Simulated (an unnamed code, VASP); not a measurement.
# Two plane-wave programs on K4CuPb

INCAR

```
SYSTEM = K4CuPb
PREC = Accurate ; ENCUT = 600
EDIFF = 1E-7 ; ISMEAR = 0
SIGMA = 0.1 ; LREAL = .False.
LASPH = .True. ; NELM = 100
ALGO = Normal ; ISIF = 3
LWAVE = .False. ; LCHARG = .False.
GGA = PE ; IBRION = 2
NSW = 90 ; EDIFFG = -0.04
```

Contents of KPOINTS:

```
regular mesh
0
Gamma
  4 4 4
  0 0 0
```

Contents of POSCAR:

```
K4CuPb
1.0
    0.0000000000      4.4085432200      4.4085432200
    4.4085432200      0.0000000000      4.4085432200
    4.4085432200      4.4085432200      0.0000000000
K Cu Pb
4 1 1
Direct
    0.8727561500      0.3757479500      0.3757479500
    0.3757479500      0.3757479500      0.3757479500
    0.3757479500      0.8727561500      0.3757479500
    0.3757479500      0.3757479500      0.8727561500
    0.0000000000      0.0000000000      0.0000000000
    0.7500000000      0.7500000000      0.7500000000
```

Input for the unnamed code:

```yaml
crystal:
  lattice:
    - [0.0, 4.40854322, 4.40854322]
    - [4.40854322, 0.0, 4.40854322]
    - [4.40854322, 4.40854322, 0.0]
  atoms:
    - { symbol: K, position: [0.87275615, 0.37574795, 0.37574795] }
    - { symbol: K, position: [0.37574795, 0.37574795, 0.37574795] }
    - { symbol: K, position: [0.37574795, 0.87275615, 0.37574795] }
    - { symbol: K, position: [0.37574795, 0.37574795, 0.87275615] }
    - { symbol: Cu, position: [0.0, 0.0, 0.0] }
    - { symbol: Pb, position: [0.75, 0.75, 0.75] }
basis:
  ecutwfc: 420
kpoints:
  mp_grid: { grid: [4, 4, 4] }
hamiltonian:
  xc: pbe
scf:
  occupations: { method: gaussian, width: 0.1 }
  lower_state_search: "off"
output:
  forces: true
  stress: true
  eigenvalues: true
relax:
  adjacent_minimum: "off"
  f_tol: 0.04
  max_steps: 70
  cell: { stress_tol: 0.4 }
```

Change from the starting cell: species swapped into the ErCu4Ag type (F-43m, No. 216).

Alike in both runs: task relaxation of cell and atoms; functional PBE; k mesh 4 × 4 × 4; occupations gaussian, width 0.1 eV; no spin polarisation.

|  | VASP | unnamed code |
| --- | --- | --- |
| version | VASP 6.6.1 | unnamed code |
| potentials or method | VASP PAW PBE potentials, release 64 (K_sv, Cu, Pb_d), cutoff 600 eV | scalar-relativistic, plane waves, PAW |
| valence electrons in the cell | 61 | 69 |

```csv
,VASP,unnamed code,unnamed code less VASP
"gap on the k mesh at the Fermi level, each at its own relaxed structure (eV)",none,none,-
relaxed volume (Å³/atom),42.23,40.03,-2.195
relaxed length of the cell vector where the two differ most in proportion (Å),7.103,6.977,-0.1253
```

A gap of «none» marks a metal or a gap that the smearing closes. One of these differences is far larger than is usual between the two programs; its cause wasn't traced. VASP's potentials hold 61 valence electrons a cell and the unnamed code's 69, so a difference there can come from the potentials and not from the codes.

Spin-orbit coupling is off throughout. Noted on VASP's run: the volume moved by over 15 %.

Time and hardware:

|  | unnamed code | VASP |
| --- | --- | --- |
| wall time | 41 s | not given |
| run on | 1 thread | 1 core |
| processor | Arm Neoverse V1 | Intel Xeon 6975P-C (Granite Rapids) |
| launch command | `dft run input.yaml --threads 1 --pin off --max-ram 2560MiB --backend cpu --events-out ev --progress --plain --runs-dir out` | `mpirun -np 1 vasp_std > vasp.out` |

Each run was timed once on a host shared with other jobs, which can slow it. The unnamed code's time covers its whole relaxation, of 6 steps. The unnamed code was a development build. These times show the scale of the cost.
